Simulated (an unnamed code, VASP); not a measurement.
# ZnSe: VASP beside the unnamed code

Contents of INCAR:

```
SYSTEM = ZnSe
ALGO     = Normal         ! electronic algorithm
EDIFF    = 1E-7           ! SCF threshold, eV
EDIFFG   = -0.02          ! ionic threshold
ENCUT    = 450            ! plane-wave cutoff, eV
GGA      = PE             ! functional
GGA_COMPAT= .FALSE.      
IBRION   = 2              ! ionic algorithm
ISIF     = 2              ! what is computed and relaxed
ISMEAR   = -1             ! smearing method
LASPH    = .TRUE.         ! aspherical terms in the spheres
LCHARG   = .FALSE.        ! write CHGCAR
LREAL    = .FALSE.        ! projectors in reciprocal space
LWAVE    = .FALSE.        ! write WAVECAR
NELM     = 120            ! most SCF steps
NELMIN   = 4            
NSW      = 80             ! ionic steps
PREC     = Accurate       ! precision mode
SIGMA    = 0.02           ! smearing width, eV
```

The input KPOINTS:

```
k-points
0
G
  13 13 13
  0 0 0
```

Contents of POSCAR:

```
ZnSe
1.0
    0.0000000000      2.8338000000      2.9188140000
    2.8338000000      0.0000000000      2.9188140000
    2.8338000000      2.8338000000      0.0000000000
Zn Se
1 1
Direct
    0.0000000000      0.0000000000      0.0000000000
    0.2500000000      0.2500000000      0.2500000000
```

Input for the unnamed code:

```yaml
crystal:
  lattice:
    - [0.0, 2.8338, 2.918814]
    - [2.8338, 0.0, 2.918814]
    - [2.8338, 2.8338, 0.0]
  atoms:
    - { symbol: Zn, position: [0.0, 0.0, 0.0] }
    - { symbol: Se, position: [0.25, 0.25, 0.25] }
kpoints:
  mp_grid: { grid: [13, 13, 13] }
scf:
  occupations: { method: fermi_dirac, width: 0.02 }
hamiltonian:
  xc: pbe
  pseudopotentials: { kind: paw }
output:
  forces: true
  stress: true
  populations: true
  efg: { quadrupole_moments_barn: { Zn: 0.122 }, contact_densities: true }
  write_density: true
  write_potential: true
  elf: true
  volumetric_format: npy
relax:
  f_tol: 0.02
  max_steps: 60
```

Change from the starting cell: z stretched by +3 %, ions relaxed.

Alike in both runs: task relaxation of the atoms; functional PBE; k mesh 13 × 13 × 13; occupations fermi-dirac, width 0.02 eV; no spin polarisation.

```csv
,VASP,unnamed code
version,VASP 6.6.1,unnamed code
potentials or method,"VASP PAW PBE potentials, release 64 (Zn, Se)","plane-wave PAW, scalar-relativistic"
plane-wave cutoff (eV),450,420
valence electrons in the cell,18,28
```

|  | VASP | unnamed code | unnamed code less VASP |
| --- | --- | --- | --- |
| gap on the k mesh at the Fermi level, each at its own relaxed structure (eV) | 1.13 | 1.13 | -0.001 |

VASP's potentials hold 18 valence electrons a cell and the unnamed code's 28, so a difference there can come from the potentials and not from the codes. The unnamed code's warnings: stress scf threshold loose.

Noted on VASP's run: the relaxation stopped at its first step, so nothing moved.

Time and hardware:

|  | VASP | unnamed code |
| --- | --- | --- |
| wall time | not given | 14 s |
| run on | 1 core | 1 thread |
| processor | AMD EPYC 9R45 (Zen 5) | Intel Xeon Platinum 8488C (Sapphire Rapids) |
| launch command | `mpirun -np 1 vasp_std > vasp.out` | `dft run input.yaml --threads 1 --pin off --max-ram 3072MiB --backend cpu --events-out ev --progress --plain --runs-dir out` |

Each time is that of a single run on a host shared with other jobs, which can slow it. The unnamed code's time covers its whole relaxation. The unnamed code was a development build. These times show the scale of the cost.
